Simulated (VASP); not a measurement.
Wanted: the native input for a VASP 6.6.1 run.

| Item | Value |
| --- | --- |
| Task | single point |
| Functional | PBEsol |
| Potentials or basis | VASP PAW PBE potentials, release 64 (Ca_sv, Br) |
| Cutoff | 500 eV |
| k mesh | 9 × 9 × 7 |
| Occupations | methfessel-paxton, width 0.1 eV |
| Spin | no spin polarisation |
| Dipole correction | no |
| Further INCAR settings | ALGO = Normal; EDIFF = 1e-06; NBANDS = 16 |

The structure of CaBr lies in POSCAR:

```
CaBr
1.0
    3.7818431603      0.0000000000      0.0000000000
   -1.8909215801      3.2751726755      0.0000000000
    0.0000000000      0.0000000000      4.1912222452
Ca Br
1 1
Direct
    0.0000000000      0.0000000000      0.0000000000
    0.3333333333      0.6666666667      0.5000000000
```

One way to write it, as run:

INCAR

```
ALGO     = Normal         # electronic algorithm
EDIFF    = 1E-6           # SCF threshold, eV
ENCUT    = 500            # plane-wave cutoff, eV
GGA      = PS             # functional
GGA_COMPAT= False        
ISIF     = 2              # what is computed and relaxed
ISMEAR   = 1              # smearing method
LASPH    = True           # aspherical terms in the spheres
LCHARG   = True           # write CHGCAR
LELF     = True           # ELF
LREAL    = False          # projectors in reciprocal space
LVHAR    = True         
LWAVE    = False          # write WAVECAR
NBANDS   = 16             # bands
NELM     = 120            # most SCF steps
PREC     = Accurate       # precision mode
SIGMA    = 0.1            # smearing width, eV
```

KPOINTS

```
k-points
0
Gamma
  9 9 7
```

Potentials or basis: VASP PAW PBE potentials, release 64 (Ca_sv, Br).

The run is started by

```sh
$ cat potpaw_PBE.64/Ca_sv/POTCAR potpaw_PBE.64/Br/POTCAR > POTCAR
$ mpirun -np 1 vasp_std > vasp.out
```

It gave:

| Quantity | Value |
| --- | --- |
| Pressure | 0.9 GPa |
| Band gap on the k mesh | zero (an odd number of electrons rules out a gap without spin polarisation) |

Caveat: the PAW data sets were made with another functional, which shifts forces and pressure a little; an odd number of electrons without spin polarisation forces a metal; a magnetic or distorted state may lie lower.

Wall time 26 s on 1 thread of Intel Xeon 8481C, with other jobs on the host, peak memory 0.18 GiB.
